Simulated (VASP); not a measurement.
Runs of VASP 6.6.1 on Cu. The structure is that of space group I4/mmm (No. 139), or close to it. The cells are those of the table. 

```csv
potentials or basis,cell,cutoff (eV),gap on the mesh (eV),pressure (GPa)
"VASP PAW PBE potentials, release 64 (Cu)","a = 2.593 Å, angles 106.0, 106.0, 116.7°, 1 atom",520,none,-15.9
"VASP PAW PBE potentials, release 64 (Cu_sv_GW)","a = 2.425 Å, angles 106.8, 106.8, 114.9°, 1 atom",820,none,6.8
"VASP PAW PBE potentials, release 64 (Cu)","a = 2.564 Å, angles 105.0, 105.0, 118.8°, 1 atom",520,none,-12.5
"VASP PAW PBE potentials, release 64 (Cu)","a = 2.621 Å, angles 106.9, 106.9, 114.7°, 1 atom",520,none,(a)
```

Alike in all rows: task single point; level PBEsol; no spin polarisation; k mesh 30 × 30 × 30; smearing gaussian 0.15 eV.

Q: Estimate the missing entries.

A: (a) -18.9.

Caveats: the PAW data sets were made with another functional, which shifts forces and pressure a little; the cell stands under tension (at least some runs); the cell stands under pressure (at least some runs).

A gap of «none» marks levels without a gap at the run's occupations.

The runs don't all hold the same shells in valence.

Timing: 4 timed runs behind this (PBEsol single point) needed 1.9 to 6 min of wall time each, on one MPI rank of AMD EPYC 9R45 (Zen 5) or Intel Xeon 6975P-C (Granite Rapids). Launch command: `mpirun -np 1 vasp_std > vasp.out`. The hosts were shared with other jobs, which can slow a run.
